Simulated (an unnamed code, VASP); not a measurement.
NaCl in VASP and in the unnamed code

File POSCAR:

```
NaCl
1.0
    0.0000000000      2.8037870000      2.8037870000
    2.8037870000      0.0000000000      2.8037870000
    2.8037870000      2.8037870000      0.0000000000
Na Cl
1 1
Direct
    0.0000000000      0.0000000000      0.0000000000
    0.5000000000      0.5000000000      0.5000000000
```

File INCAR.step1:

```
SYSTEM = NaCl
PREC = Accurate
ENCUT = 520
ISMEAR = -1
SIGMA = 0.02
LREAL = .FALSE.
LASPH = .TRUE.
NELM = 60
GGA = PE
ALGO = Normal
EDIFF = 1E-4
LWAVE = .TRUE.
LCHARG = .FALSE.
```

Contents of INCAR.step2:

```
SYSTEM = NaCl
PREC = Accurate
ENCUT = 520
EDIFF = 1E-7
ISMEAR = -1
SIGMA = 0.02
LREAL = .FALSE.
LASPH = .TRUE.
NELM = 60
ALGO = Normal
ISIF = 2
LWAVE = .FALSE.
LCHARG = .FALSE.
METAGGA = R2SCAN
LMIXTAU = .TRUE.
IBRION = 2
NSW = 50
EDIFFG = -0.01
ISTART = 1
```

File KPOINTS:

```
Automatic mesh
0
G
  10 10 10
  0 0 0
```

Input for the unnamed code:

```yaml
crystal:
  lattice:
    - [0.0, 2.803787, 2.803787]
    - [2.803787, 0.0, 2.803787]
    - [2.803787, 2.803787, 0.0]
  atoms:
    - { symbol: Na, position: [0.0, 0.0, 0.0] }
    - { symbol: Cl, position: [0.5, 0.5, 0.5] }
  symmetry: { tolerance: 0.0003 }
hamiltonian:
  xc: r2scan
  pseudopotentials: { kind: paw, paw: { folder: soft_1 } }
basis:
  ecutwfc: 500
magnetization:
  spin_polarized: false
scf:
  occupations: { method: fermi_dirac, width: 0.02 }
kpoints:
  mp_grid: { grid: [10, 10, 10], shift: [0, 0, 0] }
  band_path:
    path:
      - [0.0, 0.0, 0.0]
      - [0.5, 0.0, 0.5]
      - [0.625, 0.25, 0.625]
      - [0.375, 0.375, 0.75]
      - [0.0, 0.0, 0.0]
      - [0.5, 0.5, 0.5]
      - [0.5, 0.25, 0.75]
      - [0.5, 0.0, 0.5]
    npoints: 10
output:
  forces: true
  stress: true
  eigenvalues: true
  write_potential: true
  elf: true
  volumetric_format: npy
  dos: { e_range: [-12, 8], de: 0.05 }
relax:
  max_steps: 30
```

Alike in both runs: task relaxation of the atoms; functional r2SCAN; k mesh 10 × 10 × 10; occupations fermi-dirac, width 0.02 eV; no spin polarisation.

|  | VASP | unnamed code |
| --- | --- | --- |
| version | VASP 6.6.1 | unnamed code |
| potentials or method | VASP PAW PBE potentials, release 64 (Na_pv, Cl) | PAW plane waves |
| plane-wave cutoff (eV) | 520 | 500 |
| valence electrons in the cell | 14 | 16 |

VASP gave:

```
gap on the k mesh at the Fermi level, each at its own relaxed structure (eV) : 5.99
```

**Question.** What did the unnamed code give for the same quantities?

**Answer.** gap on the k mesh at the Fermi level, each at its own relaxed structure (eV): 5.97.

VASP's potentials were made for PBE, not for r2SCAN. VASP's potentials hold 14 valence electrons a cell and the unnamed code's 16, so a difference there can come from the potentials and not from the codes. The unnamed code's warnings: stress scf threshold loose.

Noted on VASP's run: the relaxation stopped at its first step, so nothing moved.

Run times:

- unnamed code: 4.5 s of wall time on 2 threads of an Arm Neoverse V2, started by `dft run input.yaml --threads 2 --pin off --max-ram 5632MiB --backend cpu --events-out ev --progress --plain --runs-dir out`.

Each run was timed once on a shared host, so it is rough. The unnamed code's time covers its whole relaxation. The unnamed code was a development build.
